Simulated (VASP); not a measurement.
## Ir: single point with PBEsol

Crystal: Ir.

```
CELL_PARAMETERS angstrom
-1.53810 1.53810 1.53810
1.53810 -1.53810 1.53810
1.53810 1.53810 -1.53810
ATOMIC_POSITIONS crystal
Ir 0.00000 0.00000 0.00000
```

This isn't the form of Ir at room conditions, which is fcc.

* Program: VASP 6.6.1
* Task: single point
* Functional: PBEsol
* Potentials or basis: VASP PAW PBE potentials, release 64 (Ir)
* Cutoff: 500 eV
* k mesh: 20 × 20 × 20
* Occupations: gaussian, width 0.1 eV
* Spin: no spin polarisation

* Pressure: 0.8 GPa
* Band gap on the k mesh: zero (an odd number of electrons rules out a gap without spin polarisation)

Levels at points of the mesh, in eV from the Fermi level:
```
           k point  band 1  band 2  band 3  band 4  band 5  band 6  band 7  band 8  band 9
(0.00, 0.00, 0.00)  -10.66   -3.61   -3.61   -3.61   -0.54   -0.54   16.92   16.92   16.92
(0.50, 0.00, 0.00)   -7.52   -5.44   -0.72   -0.14   -0.04    2.25    7.93   13.02   16.86
(0.50, 0.50, 0.50)   -7.04   -7.04    1.54    1.54    1.54    7.86    7.86    7.86   14.62
```

It took 22 s on 1 thread of Intel Xeon 8481C, with other jobs on the host, peak memory 0.15 GiB.

Caveat: the PAW data sets were made with another functional, which shifts forces and pressure a little; spin-orbit coupling is left out, which moves the levels of the heavy elements.
